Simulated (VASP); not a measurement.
Input of a VASP 6.6.1 run:

File INCAR:

```
SYSTEM = LiNbO3
PREC     = Accurate       ! precision mode
ENCUT    = 750            ! plane-wave cutoff, eV
EDIFF    = 1E-6           ! SCF threshold, eV
ISMEAR   = 0              ! smearing method
SIGMA    = 0.01           ! smearing width, eV
LREAL    = .False.        ! projectors in reciprocal space
LASPH    = .True.         ! aspherical terms in the spheres
NELM     = 120            ! most SCF steps
ALGO     = Normal         ! electronic algorithm
ISIF     = 2              ! what is computed and relaxed
LWAVE    = .False.        ! write WAVECAR
LCHARG   = .False.        ! write CHGCAR
GGA      = PS             ! functional
NBANDS   = 45             ! bands
GGA_COMPAT= .False.
```

File KPOINTS:

```
Automatic mesh
0
Gamma
  6 6 6
  0 0 0
```

Contents of POSCAR:

```
LiNbO3
1.0
    2.5758000000      1.4871388217      4.6230000005
   -2.5758000000      1.4871388217      4.6230000005
    0.0000000000     -2.9742776484      4.6229999989
Li Nb O
2 2 6
Direct
    0.7125907205      0.7125907205      0.7125907205
    0.2125907205      0.2125907205      0.2125907205
    0.9803243235      0.9803243235      0.9803243235
    0.4803243235      0.4803243235      0.4803243235
    0.2777515556      0.6389725619      0.9185458386
    0.6389725619      0.9185458386      0.2777515556
    0.9185458386      0.2777515556      0.6389725619
    0.4185458386      0.1389725619      0.7777515556
    0.7777515556      0.4185458386      0.1389725619
    0.1389725619      0.7777515556      0.4185458386
```

Potentials or basis: VASP PAW PBE potentials, release 64 (Li_sv, Nb_sv, O).

Run with:

```console
$ cat potpaw_PBE.64/Li_sv/POTCAR potpaw_PBE.64/Nb_sv/POTCAR potpaw_PBE.64/O/POTCAR > POTCAR
$ mpirun -np 1 vasp_std > vasp.out
```

What does it give for the largest force?

7.135 eV/Å.

Estimate the band gap on the k mesh.

4.55 eV (least direct gap 4.59 eV).

What does it give for the pressure?

21.7 GPa.

Forces in eV/Å, atoms in the order of the input:
```
Li   0.000  0.000 -0.028
Li   0.000  0.000 -0.028
Nb   0.000  0.000  7.135
Nb   0.000  0.000  7.135
O    4.648  0.645 -2.369
O   -1.765 -4.348 -2.369
O   -2.883  3.703 -2.369
O    1.765 -4.348 -2.369
O    2.883  3.703 -2.369
O   -4.648  0.645 -2.369
```

Caveat: the cell differs from its parent crystal (atoms moved along the polar distortion); the stress differs along the axes, from 4 to 30 GPa; the PAW data sets were made with another functional, which shifts forces and pressure a little. A k mesh can miss the band edges.

The PBEsol single point behind this (10 atoms in its input) took 12 min on one MPI rank of virtual AMD Turin. The host was shared with other jobs, which can slow a run.
